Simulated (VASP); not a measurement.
A run of VASP 6.6.1 is set up as follows.

File INCAR:

```
SYSTEM = BAs
  PREC = Accurate
  ENCUT = 420
  EDIFF = 1E-6
  ISMEAR = 0
  SIGMA = 0.05
  LREAL = .False.
  LASPH = .True.
  NELM = 120
  ALGO = Normal
  ISIF = 2
  LWAVE = .False.
  LCHARG = .False.
  LDIPOL = .True.
  IDIPOL = 3
  DIPOL = 0.5 0.5 0.377
  GGA = PE
  IVDW = 12
  NBANDS = 16
  GGA_COMPAT = .False.
  NELMDL = -8
```

Contents of KPOINTS:

```
regular mesh
0
Gamma
  9 9 1
  0 0 0
```

The input POSCAR:

```
BAs
1.0
    3.3752581598      0.0000000000      0.0000000000
   -1.6876290799      2.9230593107      0.0000000000
    0.0000000000      0.0000000000     17.5000000000
B As
2 2
Direct
    0.3333333333      0.6666666667      0.2571428571
    0.3333333333      0.6666666667      0.4960000000
    0.6666666667      0.3333333333      0.2571428571
    0.6666666667      0.3333333333      0.4960000000
```

Potentials or basis: VASP PAW PBE potentials, release 64 (B, As).

Launch:

```bash
$ cat potpaw_PBE.64/B/POTCAR potpaw_PBE.64/As/POTCAR > POTCAR
$ mpirun -np 1 vasp_std > vasp.out
```

Question: Predict the band gap on the k mesh.

Answer: 0.14 eV, direct.

Question: Estimate the largest force.

Answer: 0.016 eV/Å.

Forces on the atoms (eV/Å):
```
B    0.000  0.000 -0.012
B    0.000  0.000  0.012
As   0.000  0.000  0.016
As   0.000  0.000 -0.016
```

Run time: the PBE+D3(BJ) single point behind this (4 atoms in its input) took 65 s on one MPI rank of Intel Xeon 8259CL. The host was shared, so the time is rough.
